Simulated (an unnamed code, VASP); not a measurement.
ZnO: VASP beside the unnamed code

The input INCAR:

```
PREC     = Accurate       # precision mode
ENCUT    = 520            # plane-wave cutoff, eV
EDIFF    = 1E-7           # SCF threshold, eV
ISMEAR   = 0              # smearing method
SIGMA    = 0.01           # smearing width, eV
LREAL    = F              # projectors in reciprocal space
LASPH    = T              # aspherical terms in the spheres
NELM     = 100            # most SCF steps
ALGO     = Normal         # electronic algorithm
ISIF     = 2              # what is computed and relaxed
LWAVE    = F              # write WAVECAR
LCHARG   = T              # write CHGCAR
GGA      = PE             # functional
LELF     = T              # ELF
LVHAR    = T            
NBANDS   = 26             # bands
```

The input KPOINTS:

```
Automatic mesh
0
Gamma
  12 12 4
```

Contents of POSCAR:

```
ZnO
1.0
    3.2493080000      0.0000000000      0.0000000000
   -1.6246540000      2.8139830000      0.0000000000
    0.0000000000      0.0000000000      5.2057090000
Zn O
2 2
Direct
    0.3333333333      0.6666666667      0.5000000000
    0.6358908830      0.3333333333      0.0000000000
    0.6666666667      0.3333333333      0.3790100000
    0.3333333333      0.6666666667      0.8790100000
```

Input for the unnamed code:

```yaml
crystal:
  lattice:
    - [3.249308, 0.0, 0.0]
    - [-1.624654, 2.813983, 0.0]
    - [0.0, 0.0, 5.205709]
  atoms:
    - { symbol: Zn, position: [0.3333333333333333, 0.6666666666666666, 0.5] }
    - { symbol: Zn, position: [0.6358908830228878, 0.3333333333333333, 0.0] }
    - { symbol: O, position: [0.6666666666666666, 0.3333333333333333, 0.37901] }
    - { symbol: O, position: [0.3333333333333333, 0.6666666666666666, 0.8790099999999998] }
basis:
  ecutwfc: 550.0
kpoints:
  mp_grid:
    grid: [12, 12, 4]
hamiltonian:
  xc: pbe
scf:
  occupations:
    method: fixed
output:
  forces: true
```

Alike in both runs: task single point; functional PBE; k mesh 12 × 12 × 4; no spin polarisation.

```csv
,VASP,unnamed code
version,VASP 6.6.1,unnamed code
potentials or method,"VASP PAW PBE potentials, release 64 (Zn, O), cutoff 520 eV","plane waves, PAW"
occupations,"gaussian, width 0.01 eV",fixed
valence electrons in the cell,36,36
```

VASP gave:

- rms of the force components (eV/Å): 0.327

Problem. Estimate the unnamed code's values.

Solution. rms of the force components (eV/Å): 0.312.

Atom by atom the forces differ by 0.016 eV/Å (rms over components).
